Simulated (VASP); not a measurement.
ZnSe, 2 atoms in the cell. It takes space group F-43m (No. 216, cubic). Conventional cell: a = 5.650 Å, b = 5.650 Å, c = 5.650 Å, α = 90.00°, β = 90.00°, γ = 90.00°. Zn (site symmetry -43m) has 4 Se at 2.45 Å within 3.2 Å. Within 3.2 Å of Se (site symmetry -43m) lie 4 Zn at 2.45 Å. 

- Program: VASP 6.6.1
- Task: relaxation of cell and atoms
- Functional: r2SCAN
- Dispersion: rVV10
- Potentials or basis: VASP PAW PBE potentials, release 64 (Zn, Se)
- Cutoff: 550 eV
- k mesh: 8 × 8 × 8
- Occupations: gaussian, width 0.02 eV
- Spin: no spin polarisation
- Dipole correction: no
- Further INCAR settings: ALGO = Normal; EDIFF = 1e-07; IBRION = 2; EDIFFG = -0.002; NSW = 100; ISIF = 3

Potentials or basis: VASP PAW PBE potentials, release 64 (Zn, Se).

Command:

```bash
$ cat potpaw_PBE.64/Zn/POTCAR potpaw_PBE.64/Se/POTCAR > POTCAR
$ cp INCAR.step1 INCAR
$ mpirun -np 1 vasp_std > vasp.out
$ cp INCAR.step2 INCAR
$ mpirun -np 1 vasp_std > vasp.out
```

Hardware: 1 thread of Intel Xeon 8259CL, on a shared host.

**Question.** Estimate the wall time of this run.

**Answer.** Wall time 12 min on 1 thread of Intel Xeon 8259CL, with other jobs on the host, peak memory 0.34 GiB. Counts: k points 29, ion steps 4.
